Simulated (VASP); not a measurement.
Rb2ZrH4, 7 atoms in the cell. Symmetry: F-43m, No. 216, cubic system. The conventional cell has a = 8.428 Å, b = 8.428 Å, c = 8.428 Å, α = 90.00°, β = 90.00°, γ = 90.00°. Within 4.8 Å of Rb (site symmetry -43m) lie 4 Rb at 3.65 Å and 4 Zr at 3.65 Å and 12 H at 3.65 Å. Within 3.2 Å of Rb (site symmetry -43m) lie 4 H at 2.44 Å. Zr (site symmetry -43m) has 12 H at 3.44 Å and 10 Rb at 3.65 to 4.21 Å within 4.5 Å. H (site symmetry 3m) has 3 H at 1.98 Å and 1 Rb at 2.44 Å within 2.6 Å. The cell was generated, and may not be a known phase.

```yaml
Program: VASP 6.6.1
Task: relaxation of cell and atoms
Functional: PBE
Potentials_or_basis: VASP PAW PBE potentials, release 64 (Rb_sv, Zr_sv, H)
Cutoff: 500 eV
k_mesh: 3 × 3 × 3
Occupations: gaussian, width 0.15 eV
Spin: no spin polarisation
Dipole_correction: no
Further_INCAR_settings: ALGO = Normal; EDIFF = 1e-07; IBRION = 2; EDIFFG = -0.08; NSW = 36; ISIF = 3
```

Potentials or basis: VASP PAW PBE potentials, release 64 (Rb_sv, Zr_sv, H).

Command:

```sh
$ cat potpaw_PBE.64/Rb_sv/POTCAR potpaw_PBE.64/Zr_sv/POTCAR potpaw_PBE.64/H/POTCAR > POTCAR
$ mpirun -np 1 vasp_std > vasp.out
```

Hardware: 1 thread of Intel Xeon 8481C, on a shared host.

Question: Estimate the wall time of this run.

Answer: It took 4 min on 1 thread of Intel Xeon 8481C (shared host), peak memory 0.34 GiB. Counts: scf iterations 111, k points 4, ion steps 9.
